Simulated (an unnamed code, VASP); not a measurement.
TaNbW in VASP and in the unnamed code

```xyz
3
Lattice="0.0000 2.3371 6.8807 1.6158 0.0000 6.8807 1.6158 2.3371 0.0000" Properties=species:S:1:pos:R:3 pbc="T T T"
Ta    1.6158    2.3371    9.2347
Nb    1.6158    2.3371   13.7142
W     1.6158    2.3371    4.5741
```

Alike in both runs: task single point; functional LDA; k mesh 11 × 11 × 11; occupations fermi-dirac, width 0.05 eV; no spin polarisation.

```csv
,VASP,unnamed code
version,VASP 6.6.1,unnamed code
potentials or method,"VASP PAW LDA potentials, release 64 (Ta_pv, Nb_sv, W_sv), cutoff 500 eV","all-electron LAPW, scalar-relativistic"
```

|  | VASP | unnamed code | unnamed code less VASP |
| --- | --- | --- | --- |
| pressure (GPa) | -10.3 | -10.9 | -0.62 |
| traceless stress, the component that is largest in VASP (GPa) | 0.71 | 0.68 | -0.024 |
| rms of the force components (eV/Å) | 0.053 | 0.041 | -0.0116 |

LDA's correlation is that of Perdew and Zunger in VASP and of Perdew and Wang (1992) in the unnamed code. Atom by atom the forces differ by 0.019 eV/Å (rms over components). The unnamed code ran all-electron here, and VASP with PAW potentials.

Spin-orbit coupling is off throughout.

Cost of the runs:

- unnamed code: 5.1 min of wall time on 1 thread of an Intel Xeon Platinum 8488C (Sapphire Rapids), started by `dft run input.yaml --threads 1 --pin off --max-ram 3072MiB --backend cpu --events-out ev --progress --plain --runs-dir out`.

Each time is that of a single run on a host shared with other jobs, which can slow it. A run may also have computed things that aren't shown. The unnamed code was a development build.
